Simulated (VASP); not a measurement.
Here is a VASP 6.6.1 calculation.

Contents of INCAR:

```
PREC = Accurate
ENCUT = 520
EDIFF = 1E-6
ISMEAR = -1
SIGMA = 0.01
LREAL = F
LASPH = T
NELM = 120
ALGO = Normal
ISIF = 2
LWAVE = F
LCHARG = T
GGA = PE
LELF = T
LVHAR = T
NELECT = 201.0
NBANDS = 118
GGA_COMPAT = F
```

KPOINTS

```
Automatic mesh
0
Gamma
  1 1 1
  0.25 0.25 0.25
```

The input POSCAR:

```
Sn8O15
1.0
    4.8274600320      4.8274600320      0.0000000000
   -4.8274600320      4.8274600320      0.0000000000
    0.0000000000      0.0000000000      6.4759066843
Sn O
8 15
Direct
   -0.0057722497      0.4989002071      0.2406722603
    0.4994118517     -0.0006164949      0.2507917325
    0.0037018391     -0.0008699303     -0.0002860807
    0.4926376807      0.4994021531     -0.0002019996
   -0.0084724236      0.4996843864      0.7595178293
    0.5007734231     -0.0001689599      0.7489912218
    0.0011968918     -0.0008935153      0.4996487651
    0.5199483521      0.4999241827      0.4997941219
    0.0086543390      0.8028630967      0.2517511740
    0.4914226333      0.3085041921      0.2541232099
    0.0028535693      0.1948436209      0.2517581973
    0.4869460364      0.6904922925      0.2538229788
    0.3091405391      0.0011741931     -0.0007530283
    0.7984920876      0.5017859237      0.0010465114
    0.1903201779      0.4965953298     -0.0010414223
    0.6957022978     -0.0014482460      0.0007047341
    0.0064980056      0.8035427109      0.7473170836
    0.4948154964      0.3084803683      0.7458615387
    0.0031671822      0.1955759774      0.7478952251
    0.4940706379      0.6909396706      0.7465889777
    0.3069748633      0.0024371240      0.5002103304
    0.8204212661      0.5017451876      0.4993629679
    0.6949553124     -0.0027394155      0.4993162994
```

Potentials or basis: VASP PAW PBE potentials, release 64 (Sn_d, O).

Launch:

```console
$ cat potpaw_PBE.64/Sn_d/POTCAR potpaw_PBE.64/O/POTCAR > POTCAR
$ mpirun -np 1 vasp_std > vasp.out
```

Task: Estimate the largest force.

Result: 0.072 eV/Å.

Forces in eV/Å, atoms in the order of the input:
```
Sn   0.011  0.032  0.020
Sn  -0.014  0.011 -0.009
Sn  -0.005  0.002  0.002
Sn   0.007 -0.007  0.032
Sn   0.048  0.012 -0.004
Sn   0.000 -0.016  0.006
Sn  -0.001  0.022 -0.002
Sn  -0.030 -0.023 -0.007
O   -0.033 -0.003  0.002
O    0.038 -0.003 -0.024
O   -0.003  0.038  0.013
O    0.002  0.056  0.011
O   -0.008 -0.015  0.003
O   -0.017 -0.039  0.008
O    0.004  0.037 -0.033
O    0.012  0.000 -0.022
O    0.030 -0.018  0.035
O   -0.006 -0.015  0.016
O   -0.003 -0.004 -0.035
O   -0.058 -0.035 -0.024
O    0.016 -0.027  0.023
O    0.003 -0.024 -0.014
O    0.008  0.019  0.002
```

Caveat: the k points lie up to 0.49 Å⁻¹ apart, too coarse for converged energies and pressures of a metal; the cell carries a net charge on a neutralising background, which shifts energy and pressure; an odd number of electrons without spin polarisation forces a metal; a magnetic or distorted state may lie lower.

Cost: the PBE single point behind this (23 atoms in its input) needed 7.2 min of wall time on one MPI rank of Intel Xeon Platinum 8375C (Ice Lake). The host was shared with other jobs.
